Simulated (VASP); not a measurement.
A run of VASP 6.6.1 is set up as follows.

Contents of INCAR:

```
PREC = Accurate ; ENCUT = 500
EDIFF = 1E-7 ; ISMEAR = 0
SIGMA = 0.1 ; LREAL = F
LASPH = T ; NELM = 120
ALGO = Normal ; ISIF = 3
LWAVE = F ; LCHARG = F
GGA = PE ; IBRION = 2
NSW = 90 ; EDIFFG = -0.04
GGA_COMPAT = F ; NELMIN = 4
```

File KPOINTS:

```
Automatic mesh
0
Gamma
  6 6 6
```

The input POSCAR:

```
BiH
1.0
   -1.8099359800      1.8099359800      2.9349664200
    1.8099359800     -1.8099359800      2.9349664200
    1.8099359800      1.8099359800     -2.9349664200
Bi H
1 1
Direct
    0.0000000000      0.0000000000      0.0000000000
    0.5000000000      0.5000000000      0.0000000000
```

Potentials or basis: VASP PAW PBE potentials, release 64 (Bi_d, H).

The run is started by

```bash
$ cat potpaw_PBE.64/Bi_d/POTCAR potpaw_PBE.64/H/POTCAR > POTCAR
$ mpirun -np 1 vasp_std > vasp.out
```

Question: Predict the band gap on the k mesh.

Answer: Zero (bands 8 and 9 overlap by 5.93 eV).

Question: What does it give for the relaxed volume?

Answer: 17.42 Å³/atom.

Question: What does it give for the relaxed cell?

Answer: a = 3.787 Å, b = 3.787 Å, c = 3.787 Å, α = 125.35°, β = 125.35°, γ = 80.95°.

Question: What does it give for the space group after relaxing (to 0.1 Å)?

Answer: I4/mmm (No. 139).

Final structure:
```yaml
crystal:
  lattice:
    - [-1.73852, 1.73852, 2.88099]
    - [1.73852, -1.73852, 2.88099]
    - [1.73852, 1.73852, -2.88099]
  atoms:
    - { symbol: Bi, position: [0.00000, 0.00000, 0.00000] }
    - { symbol: H, position: [0.50000, 0.50000, 0.00000] }
```

Caveat: spin-orbit coupling is left out, which moves the levels of the heavy elements.

Run time: the PBE cell relaxation behind this (2 atoms in its input) took 67 s of wall time on one MPI rank of Intel Xeon 8481C. The host was shared with other jobs.
